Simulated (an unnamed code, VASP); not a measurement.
# Two plane-wave programs on SnGe3O8

File INCAR:

```
SYSTEM = SnGe3O8
PREC     = Accurate       ! precision mode
ENCUT    = 600            ! plane-wave cutoff, eV
EDIFF    = 1E-6           ! SCF threshold, eV
ISMEAR   = 0              ! smearing method
SIGMA    = 0.02           ! smearing width, eV
LREAL    = .False.        ! projectors in reciprocal space
LASPH    = .True.         ! aspherical terms in the spheres
NELM     = 120            ! most SCF steps
ALGO     = Normal         ! electronic algorithm
ISIF     = 2              ! what is computed and relaxed
LWAVE    = .False.        ! write WAVECAR
LCHARG   = .False.        ! write CHGCAR
GGA      = CA             ! functional
NBANDS   = 64             ! bands
GGA_COMPAT= .False.
```

KPOINTS

```
Automatic mesh
0
Gamma
  6 6 6
  0 0 0
```

The input POSCAR:

```
SnGe3O8
1.0
   -2.9928370000      3.2147360000      3.2648520000
    2.9928370000     -3.2147360000      3.2648520000
    2.9928370000      3.2147360000     -3.2648520000
Sn Ge O
1 3 8
Direct
    0.0000000000      0.5000000000      0.5000000000
    0.0000000000      0.0000000000      0.0000000000
    0.5000000000      0.7525850000      0.2525850000
    0.5000000000      0.2474150000      0.7474150000
    0.6881050000      0.6881050000      0.0000000000
    0.6849590000      0.1849590000      0.5000000000
    0.8014140000      0.7663280000      0.5677420000
    0.8014140000      0.2336720000      0.0350860000
    0.3118950000      0.3118950000      0.0000000000
    0.3150410000      0.8150410000      0.5000000000
    0.1985860000      0.7663280000      0.9649140000
    0.1985860000      0.2336720000      0.4322580000
```

Input for the unnamed code:

```yaml
crystal:
  lattice:
    - [-2.992837, 3.214736, 3.264852]
    - [2.992837, -3.214736, 3.264852]
    - [2.992837, 3.214736, -3.264852]
  atoms:
    - { symbol: Sn, position: [0.0, 0.5, 0.5] }
    - { symbol: Ge, position: [0.0, 0.0, 0.0] }
    - { symbol: Ge, position: [0.5, 0.752585, 0.252585] }
    - { symbol: Ge, position: [0.5, 0.247415, 0.747415] }
    - { symbol: O, position: [0.688105, 0.688105, 0.0] }
    - { symbol: O, position: [0.684959, 0.184959, 0.5] }
    - { symbol: O, position: [0.801414, 0.766328, 0.567742] }
    - { symbol: O, position: [0.801414, 0.233672, 0.035086] }
    - { symbol: O, position: [0.311895, 0.311895, 0.0] }
    - { symbol: O, position: [0.315041, 0.815041, 0.5] }
    - { symbol: O, position: [0.198586, 0.766328, 0.964914] }
    - { symbol: O, position: [0.198586, 0.233672, 0.432258] }
basis:
  ecutwfc: 420
kpoints:
  mp_grid: { grid: [6, 6, 6] }
  band_path:
    path:
      - [[0.0, 0.0, 0.0], [0.5, 0.5, -0.5], [0.46007731, 0.53992269, -0.46007731]]
      - [[-0.46007731, 0.46007731, 0.46007731], [0.0, 0.0, 0.0], [0.49238383, -0.49238383, 0.49238383]]
      - [[0.50761617, 0.49238383, -0.49238383], [0.5, 0.5, -0.5]]
      - [[0.0, 0.0, 0.0], [0.0, 0.5, 0.0], [0.25, 0.25, 0.25], [0.5, 0.0, 0.0], [0.0, 0.0, 0.0], [0.0, 0.0, 0.5], [0.25, 0.25, 0.25]]
    npoints: 10
hamiltonian:
  xc: lda
scf:
  occupations: { method: gaussian, width: 0.02 }
  n_extra_bands: 30
output:
  forces: true
  stress: true
  eigenvalues: true
  populations: true
  dos: { projected: true, de: 0.02, nscf_kmesh: { grid: [9, 9, 9] } }
  bader: false
  write_density: true
  write_potential: true
  elf: true
  volumetric_format: npy
```

Alike in both runs: task single point; functional LDA; k mesh 6 × 6 × 6; occupations gaussian, width 0.02 eV; no spin polarisation.

|  | VASP | unnamed code |
| --- | --- | --- |
| version | VASP 6.6.1 | unnamed code |
| potentials or method | VASP PAW LDA potentials, release 64 (Sn_d, Ge_d, O) | scalar-relativistic, plane waves, PAW |
| plane-wave cutoff (eV) | 600 | 420 |
| valence electrons in the cell | 104 | 104 |

The unnamed code gave:

| Item | Value |
| --- | --- |
| gap on the k mesh at the Fermi level (eV) | 0.79 |
| least direct gap on the mesh (eV) | 0.79 |
| pressure (GPa) | -12.8 |
| traceless stress, the component that is largest in VASP (GPa) | -1.24 |
| rms of the force components (eV/Å) | 0.072 |

Q: What did VASP give for the same quantities?

A: gap on the k mesh at the Fermi level (eV): 0.81; least direct gap on the mesh (eV): 0.81; pressure (GPa): -11.7; traceless stress, the component that is largest in VASP (GPa): -0.70; rms of the force components (eV/Å): 0.050.

LDA's correlation is that of Perdew and Zunger in VASP and of Perdew and Wang (1992) in the unnamed code. Atom by atom the forces differ by 0.022 eV/Å (rms over components).

Time and hardware:

|  | unnamed code | VASP |
| --- | --- | --- |
| wall time | 14 s | not given |
| run on | 4 threads | 1 core |
| processor | AMD EPYC 9R45 (Zen 5) | Intel Xeon Platinum 8559C (Emerald Rapids) |
| launch command | `dft run input.yaml --threads 4 --pin off --max-ram 8192MiB --backend cpu --events-out ev --progress --plain --runs-dir out` | `mpirun -np 1 vasp_std > vasp.out` |

Each run was timed once on a shared host, so it is rough. A time includes anything else that the run computed. The unnamed code was a development build.
